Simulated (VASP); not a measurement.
Here is a VASP 6.6.1 calculation.

File INCAR:

```
PREC = Accurate
ENCUT = 520
EDIFF = 1E-7
ISMEAR = 1
SIGMA = 0.1
LREAL = False
LASPH = True
NELM = 200
ALGO = Normal
ISIF = 2
LWAVE = False
LCHARG = False
GGA = PE
IBRION = 2
NSW = 90
EDIFFG = -0.02
GGA_COMPAT = False
NELMIN = 4
LMAXMIX = 6
```

KPOINTS

```
regular mesh
0
Gamma
  3 3 3
```

Contents of POSCAR:

```
LaCo4Si6
1.0
    5.3602887400      0.0000000000      0.0000000000
    0.0000000000      5.3602887400      0.0000000000
    0.0000000000      0.0000000000      5.3602887400
Co Si La
4 6 1
Direct
    0.0000000000      0.0000000000      0.0000000000
    0.0000000000      0.5000000000      0.5000000000
    0.4997464100     -0.0088249400      0.5087103100
    0.5002677100      0.5087346600     -0.0087430900
    0.2500000000      0.2500000000      0.7500000000
    0.2500000000      0.7500000000      0.2500000000
    0.7126224900      0.2498926100      0.2502408700
    0.2873633900      0.2501976700      0.2497919200
    0.7500000000      0.2500000000      0.7500000000
    0.7500000000      0.7500000000      0.2500000000
   -0.2500000000      0.7500000000      0.7500000000
```

Potentials or basis: VASP PAW PBE potentials, release 64 (Co, Si, La).

Launch:

```bash
$ cat potpaw_PBE.64/Co/POTCAR potpaw_PBE.64/Si/POTCAR potpaw_PBE.64/La/POTCAR > POTCAR
$ mpirun -np 1 vasp_std > vasp.out
```

**Question.** What does it give for the band gap on the k mesh?

**Answer.** Zero (an odd number of electrons rules out a gap without spin polarisation).

**Question.** Estimate the energy gained by relaxing.

**Answer.** 331.3 meV/atom.

Forces on the atoms (eV/Å):
```
Co  -0.012 -0.001 -0.001
Co  -0.007 -0.003 -0.003
Co   0.011 -0.010  0.009
Co   0.013  0.007 -0.008
Si  -0.013  0.000  0.000
Si  -0.013 -0.001 -0.002
Si  -0.009 -0.001 -0.001
Si   0.003  0.002  0.001
Si   0.004  0.000  0.002
Si   0.004  0.000 -0.001
La   0.018  0.005  0.005
```

Caveat: the k points lie up to 0.39 Å⁻¹ apart, too coarse for converged energies and pressures of a metal; spin-orbit coupling is left out, which moves the levels of the heavy elements; an odd number of electrons without spin polarisation forces a metal; a magnetic or distorted state may lie lower. Spin polarisation is off, so any magnetic state and its effect on volume and gap are missing.

Time and hardware: the PBE relaxation behind this (11 atoms in its input) took 1.8 h of wall time on one MPI rank of Intel Xeon 8259CL. The host was shared with other jobs.
